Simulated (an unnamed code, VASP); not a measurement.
One calculation of Si, two programs

```xyz
4
Lattice="-3.3743 3.3743 1.7965 3.3743 -3.3743 1.7965 3.3743 3.3743 -1.7965" Properties=species:S:1:pos:R:3 pbc="T T T"
Si    1.2054    1.2054    0.0000
Si    2.1689    2.1689    1.7965
Si    2.1689   -2.1689    1.7965
Si   -2.1689    2.1689    1.7965
```

Alike in both runs: task single point; functional PBE; k mesh 12 × 12 × 12; occupations gaussian, width 0.05 eV; no spin polarisation.

|  | VASP | unnamed code |
| --- | --- | --- |
| version | VASP 6.6.1 | unnamed code |
| potentials or method | VASP PAW PBE potentials, release 64 (Si) | scalar-relativistic, plane waves, PAW |
| plane-wave cutoff (eV) | 520 | 420 |
| valence electrons in the cell | 16 | 16 |

|  | VASP | unnamed code | unnamed code less VASP |
| --- | --- | --- | --- |
| gap on the k mesh at the Fermi level (eV) | none | none | - |
| pressure (GPa) | 5.8 | 5.9 | +0.07 |
| traceless stress, the component that is largest in VASP (GPa) | 10.86 | 10.86 | -0.007 |
| rms of the force components (eV/Å) | 0.543 | 0.546 | +0.0027 |

Atom by atom the forces differ by 0.003 eV/Å (rms over components). A gap of «none» marks a metal or a gap that the smearing closes. The functional is the same, so the differences come from potentials, cutoffs and numerics.

Cost of the runs:

|  | VASP | unnamed code |
| --- | --- | --- |
| wall time | not given | 7.5 s |
| run on | 1 core | 1 thread |
| processor | Intel Xeon 8259CL | AMD EPYC 7R43 (Zen 3) |
| launch command | `mpirun -np 1 vasp_std > vasp.out` | `dft run input.yaml --threads 1 --pin off --max-ram 2048MiB --backend cpu --events-out ev --progress --plain --runs-dir out` |

Each time is that of a single run on a host shared with other jobs, which can slow it. A time includes anything else that the run computed. The unnamed code was a development build. These times show the scale of the cost.
